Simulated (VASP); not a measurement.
# BaMnTl (P4/nmm) in VASP: single point with PBE

Aim: the single point of BaMnTl with PBE.

All numbers are computed with VASP 6.6.1; they aren't measurements. Logs are shortened: lines on timing, memory, paths and dates and some standing lists are left out, and cuts for length are marked.

## (1) The cell of the first run

Symmetry: P4/nmm, No. 129, tetragonal system. The conventional cell has a = 4.712 Å, b = 4.712 Å, c = 8.240 Å, α = 90.00°, β = 90.00°, γ = 90.00°. Mn (site symmetry -4m2) has 4 Ba at 2.73 Å and 4 Mn at 3.33 Å and 4 Tl at 3.49 Å within 3.6 Å. Ba (site symmetry 4mm) has 4 Mn at 2.73 Å and 4 Tl at 3.54 Å within 3.6 Å. Within 4.8 Å of Tl (site symmetry 4mm) lie 4 Mn at 3.49 Å and 6 Ba at 3.54 to 4.29 Å and 8 Tl at 4.55 to 4.71 Å.

## (2) Single point, PBE

The input, POSCAR:

```
BaMnTl
1.0
    4.7124580000      0.0000000000      0.0000000000
    0.0000000000      4.7124580000      0.0000000000
    0.0000000000      0.0000000000      8.2404440000
Mn Ba Tl
2 2 2
Direct
    0.0000000000      0.0000000000      0.0000000000
    0.5000000000      0.5000000000      0.0000000000
    0.0000000000      0.5000000000      0.1680000000
    0.5000000000      0.0000000000      0.8320000000
    0.0000000000      0.5000000000      0.6880000000
    0.5000000000      0.0000000000      0.3120000000
```

The input, INCAR.step1:

```
PREC = Accurate
ENCUT = 520
EDIFF = 1E-6
ISMEAR = -1
SIGMA = 0.1
LREAL = False
LASPH = True
NELM = 100
ALGO = Normal
ISIF = 2
LWAVE = False
LCHARG = True
LMAXMIX = 4
GGA = PE
NBANDS = 45
```

The input, KPOINTS.step1:

```
regular mesh
0
Gamma
  7 7 4
```

The input, INCAR.step2:

```
PREC = Accurate
ENCUT = 520
EDIFF = 1E-6
ISMEAR = -5
SIGMA = 0.1
LREAL = False
LASPH = True
NELM = 100
ALGO = Normal
ISIF = 2
LWAVE = False
LCHARG = False
LMAXMIX = 4
GGA = PE
LORBIT = 10
NEDOS = 1001
ICHARG = 11
```

The input, KPOINTS.step2:

```
regular mesh
0
Gamma
  11 11 6
```

Potentials or basis: VASP PAW PBE potentials, release 64 (Mn_pv, Ba_sv, Tl_d).

Run with:

```console
$ cat potpaw_PBE.64/Mn_pv/POTCAR potpaw_PBE.64/Ba_sv/POTCAR potpaw_PBE.64/Tl_d/POTCAR > POTCAR
$ cp INCAR.step1 INCAR
$ cp KPOINTS.step1 KPOINTS
$ mpirun -np 1 vasp_std > vasp.out
$ cp INCAR.step2 INCAR
$ cp KPOINTS.step2 KPOINTS
$ mpirun -np 1 vasp_std > vasp.out
```

OUTCAR:

```text
PREC = Accurate
   ENCUT = 520
   EDIFF = 1E-6
   ISMEAR = -5
   LREAL = False
   LASPH = True
   NELM = 100
   ISIF = 2
   GGA = PE
   LORBIT = 10
   ICHARG = 11

 ion  position               nearest neighbor table
   1  0.000  0.000  0.000-   3 2.73   4 2.73   3 2.73   4 2.73   5 3.49   5 3.49   6 3.49   6 3.49

   2  0.500  0.500  0.000-   3 2.73   4 2.73   4 2.73   3 2.73   5 3.49   6 3.49   6 3.49   5 3.49

   3  0.000  0.500  0.168-   1 2.73   2 2.73   1 2.73   2 2.73   6 3.54   6 3.54   6 3.54   6 3.54
                             5 3.96   5 4.29   4 4.33   4 4.33   4 4.33   4 4.33
   4  0.500  0.000  0.832-   1 2.73   2 2.73   2 2.73   1 2.73   5 3.54   5 3.54   5 3.54   5 3.54
                             6 3.96   6 4.29   3 4.33   3 4.33   3 4.33   3 4.33
   5  0.000  0.500  0.688-   1 3.49   2 3.49   1 3.49   2 3.49   4 3.54   4 3.54   4 3.54   4 3.54
                             3 3.96   3 4.29
   6  0.500  0.000  0.312-   1 3.49   2 3.49   2 3.49   1 3.49   3 3.54   3 3.54   3 3.54   3 3.54
                             4 3.96   4 4.29

  LATTYP: Found a simple tetragonal cell.
 ALAT       =     4.7124580000
 C/A-ratio  =     1.7486509164

  Lattice vectors:

 A1 = (   4.7124580000,   0.0000000000,   0.0000000000)
 A2 = (   0.0000000000,   4.7124580000,   0.0000000000)
 A3 = (   0.0000000000,   0.0000000000,   8.2404440000)

Analysis of symmetry for initial positions (statically):
=====================================================================
 Subroutine PRICEL returns:
 Original cell was already a primitive cell.

 Routine SETGRP: Setting up the symmetry group for a
 simple tetragonal supercell.

 Subroutine GETGRP returns: Found 16 space group operations
 (whereof  8 operations were pure point group operations)
 out of a pool of 16 trial point group operations.

The static configuration has the point symmetry D_2d.
 The point group associated with its full space group is D_4h.

Analysis of symmetry for dynamics (positions and initial velocities):
=====================================================================
 Subroutine PRICEL returns:
 Original cell was already a primitive cell.

 Routine SETGRP: Setting up the symmetry group for a
 simple tetragonal supercell.

 Subroutine GETGRP returns: Found 16 space group operations
 (whereof  8 operations were pure point group operations)
 out of a pool of 16 trial point group operations.

The dynamic configuration has the point symmetry D_2d.
 The point group associated with its full space group is D_4h.

 Subroutine INISYM returns: Found 16 space group operations
 (whereof  8 operations are pure point group operations),
 and found     1 'primitive' translations

----------------------------------------------------------------------------------------

                                     Primitive cell

  volume of cell :     182.9977

  direct lattice vectors                    reciprocal lattice vectors
     4.712458000  0.000000000  0.000000000     0.212203483  0.000000000  0.000000000
     0.000000000  4.712458000  0.000000000     0.000000000  0.212203483  0.000000000
     0.000000000  0.000000000  8.240444000     0.000000000  0.000000000  0.121352684

  length of vectors
     4.712458000  4.712458000  8.240444000     0.212203483  0.212203483  0.121352684

  position of ions in fractional coordinates (direct lattice)
     0.000000000  0.000000000  0.000000000
     0.500000000  0.500000000  0.000000000
     0.000000000  0.500000000  0.168000000
     0.500000000  0.000000000  0.832000000
     0.000000000  0.500000000  0.688000000
     0.500000000  0.000000000  0.312000000

  ion indices of the primitive-cell ions
   primitive index   ion index
                 1           1
                 2           2
                 3           3
                 4           4
                 5           5
                 6           6

----------------------------------------------------------------------------------------

 KPOINTS: regular mesh

Automatic generation of k-mesh.
 Grid dimensions read from file:
 generate k-points for:   11   11    6

 Generating k-lattice:

  Cartesian coordinates                     Fractional coordinates (reciprocal lattice)
     0.019291226  0.000000000  0.000000000     0.090909091  0.000000000  0.000000000
     0.000000000  0.019291226  0.000000000     0.000000000  0.090909091  0.000000000
     0.000000000  0.000000000  0.020225447     0.000000000  0.000000000  0.166666667

  Length of vectors
     0.019291226  0.019291226  0.020225447

  Shift w.r.t. Gamma in fractional coordinates (k-lattice)
     0.000000000  0.000000000  0.000000000

 TETIRR: Found   1083 inequivalent tetrahedra from     4356

 Subroutine IBZKPT returns following result:
 ===========================================

 Found     84 irreducible k-points:

 Following reciprocal coordinates:
            Coordinates               Weight
  0.000000  0.000000  0.000000      1.000000
  0.090909  0.000000  0.000000      4.000000
  0.181818  0.000000  0.000000      4.000000
  0.272727  0.000000  0.000000      4.000000
  0.363636  0.000000  0.000000      4.000000
  0.454545  0.000000  0.000000      4.000000
[... 16 lines left out ...]
  0.090909  0.000000  0.166667      8.000000
  0.181818  0.000000  0.166667      8.000000
 [... further k-points ...]
   k-points           NKPTS =     84   k-points in BZ     NKDIM =     84   number of bands    NBANDS=     43
   number of dos      NEDOS =   1001   number of ions     NIONS =      6
   total plane-waves  NPLWV =  82944
   dimension x,y,z NGX =    36 NGY =   36 NGZ =   64
   dimension x,y,z NGXF=    72 NGYF=   72 NGZF=  128
   ions per type =               2   2   2
   NGX,Y,Z   is equivalent  to a cutoff of  12.70, 12.70, 12.91 a.u.
   NGXF,Y,Z  is equivalent  to a cutoff of  25.40, 25.40, 25.82 a.u.
 SYSTEM =  unknown system
   PREC   = accura    normal or accurate (medium, high low for compatibility)
   ISTART =      0    job   : 0-new  1-cont  2-samecut
   ICHARG =     11    charge: 1-file 2-atom 10-const
   ISPIN  =      1    spin polarized calculation?
   LNONCOLLINEAR =      F non collinear calculations
   LSORBIT =      F    spin-orbit coupling
   LASPH  =      T    aspherical Exc in radial PAW
   ENCUT  =  520.0 eV  38.22 Ry    6.18 a.u.   8.76  8.76 15.32*2*pi/ulx,y,z
   NELM   =    100;   NELMIN=  2; NELMDL=  0     # of ELM steps
   EDIFF  = 0.1E-05   stopping-criterion for ELM
   LREAL  =      F    real-space projection
   EDIFFG = 0.1E-04   stopping-criterion for IOM
   NSW    =      0    number of steps for IOM
   IBRION =     -1    ionic relax: 0-MD 1-quasi-New 2-CG
   NFREE  =      0    steps in history (QN), initial steepest desc. (CG)
   ISIF   =      2    stress and relaxation
   ISYM   =      2    0-nonsym 1-usesym 2-fastsym
   POTIM  = 0.5000    time-step for ionic-motion
   TEBEG  =    0.0;   TEEND  =   0.0 temperature during run
   PSTRESS=    0.0 pullay stress
   NELECT =      72.0000    total number of electrons
   NUPDOWN=      -1.0000    fix difference up-down
   EMIN   =  10.00;   EMAX   =-10.00  energy-range for DOS
   EFERMI =   0.00;   METHOD = LEGACY
   ISMEAR =    -5;   SIGMA  =   0.10  broadening in eV -4-tet -1-fermi 0-gaus
   EFERMI_NEDOS =   21; number of points for ismear=-14 and -15
   IALGO  =     38    algorithm
   IMIX   =      4    mixing-type and parameters
     AMIX     =   0.40;   BMIX     =  1.00
     AMIX_MAG =   1.60;   BMIX_MAG =  1.00
  volume/ion in A,a.u.               =      30.50       205.82
  Fermi-wavevector in a.u.,A,eV,Ry     =   1.199602  2.266919 19.579391  1.439045
  Thomas-Fermi vector in A             =   2.335460
   LORBIT       =     10    0 simple, 1 ext, 2 COOP (PROOUT), +10 PAW based schemes
   GGA     = PE    functional components
   LHFCALC =     F    Hartree Fock is set to
   AEXX    =    0.0000 exact exchange contribution
   IVDW    =     0    specifies the selected vdW correction
   LEPSILON=     F    determine dielectric tensor
   LRPA    =     F    only Hartree local field effects (RPA)
 non-spin polarized calculation
 Fermi weights with tetrahedron method with Bloechl corrections
  energy-cutoff  :      520.00
  volume of cell :      183.00
 maximum number of plane-waves:      4967
 NGX is ok and might be reduce to    36

 number of electron      71.9999942 magnetization

 Free energy of the ion-electron system (eV)
  ---------------------------------------------------
  ext. energy  EPLUGINS =         0.00000000
  ---------------------------------------------------
  free energy    TOTEN  =       -19.00504960 eV

  energy without entropy =      -19.00504960  energy(sigma->0) =      -19.00504960

 E-fermi :   4.0317     XC(G=0):  -9.3143

 val. band max:        4.0524784710   @ k =   0.3636   0.3636   0.3333
 cond. band min:       3.9991599934   @ k =   0.3636   0.1818   0.0000
 fundamental gap:     -0.0533184776
 Fermi energy:         4.0316753601

 k-point     1 :       0.0000    0.0000    0.0000
  band No.  band energies     occupation
      1     -43.2649      2.00000
      2     -43.2649      2.00000
      3     -43.2475      2.00000
      4     -43.2475      2.00000
      5     -43.1655      2.00000
      6     -43.1609      2.00000
[... 35 lines left out ...]
     42       5.6160      0.00000
     43       6.2142      0.00000

 k-point     2 :       0.0909    0.0000    0.0000
  band No.  band energies     occupation
      1     -43.2646      2.00000
      2     -43.2645      2.00000
      3     -43.2479      2.00000
      4     -43.2478      2.00000
      5     -43.1653      2.00000
      6     -43.1610      2.00000
[... 1004 lines left out ...]
 k-point    24 :       0.1818    0.0000    0.1667
  band No.  band energies     occupation
      1     -43.2637      2.00000
      2     -43.2635      2.00000
      3     -43.2491      2.00000
      4     -43.2489      2.00000
      5     -43.1650      2.00000
      6     -43.1612      2.00000
[... 35 lines left out ...]
     42       5.8916      0.00000
     43       5.9311      0.00000

 [... further k-points ...]

------------------------ aborting loop because EDIFF is reached ----------------------------------------

  FORCE on cell =-STRESS in cart. coord.  units (eV):
  Direction    XX          YY          ZZ          XY          YZ          ZX
  --------------------------------------------------------------------------------------
  -------------------------------------------------------------------------------------
  Total        2.3837394      2.3837394     -2.7767742      0.0000000      0.0000000      0.0000000
  in kB       20.8700628     20.8700628    -24.3111525      0.0000000      0.0000000      0.0000000
  external PRESSURE =       5.8096577 kB  Pullay stress =       0.0000000 kB

 VOLUME and BASIS-vectors are now :
 -----------------------------------------------------------------------------
  energy-cutoff  :      520.00
  volume of cell :      183.00
      direct lattice vectors                 reciprocal lattice vectors
     4.712458000  0.000000000  0.000000000     0.212203483  0.000000000  0.000000000
     0.000000000  4.712458000  0.000000000     0.000000000  0.212203483  0.000000000
     0.000000000  0.000000000  8.240444000     0.000000000  0.000000000  0.121352684

 POSITION                                       TOTAL-FORCE (eV/Angst)
 -----------------------------------------------------------------------------------
      0.00000      0.00000      0.00000         0.000000     -0.000000      0.000000
      2.35623      2.35623      0.00000         0.000000      0.000000      0.000000
      0.00000      2.35623      1.38439         0.000000     -0.000000      1.315797
      2.35623      0.00000      6.85605        -0.000000      0.000000     -1.315797
      0.00000      2.35623      5.66943         0.000000     -0.000000      0.725249
      2.35623      0.00000      2.57102         0.000000      0.000000     -0.725249
 -----------------------------------------------------------------------------------
    total drift:                                0.000000      0.000000      0.000000

  FREE ENERGIE OF THE ION-ELECTRON SYSTEM (eV)
  ---------------------------------------------------
  free  energy   TOTEN  =       -19.0050495958 eV

  energy  without entropy=      -19.0050495958  energy(sigma->0) =      -19.00504960

 total charge

# of ion       s       p       d       tot
------------------------------------------
    1        0.309   6.091   5.324  11.724
    2        0.309   6.091   5.324  11.724
    3        2.041   5.472   0.823   8.336
    4        2.041   5.472   0.823   8.336
    5        1.183   0.373   9.632  11.189
    6        1.183   0.373   9.632  11.189
--------------------------------------------------
tot          7.067  23.872  31.558  62.497
```

Wall time 12 min (1 thread of Oxide Virtual Turin-like, shared host); peak memory 0.66 GiB.

Results:

```
Valence electrons inside the program's atomic spheres : Mn 11.72; Ba 8.34; Tl 11.19
```

Caveat: spin-orbit coupling is left out, which moves the levels of the heavy elements; the run has no spin polarisation. Spin polarisation is off, so any magnetic state and its effect on volume and gap are missing.
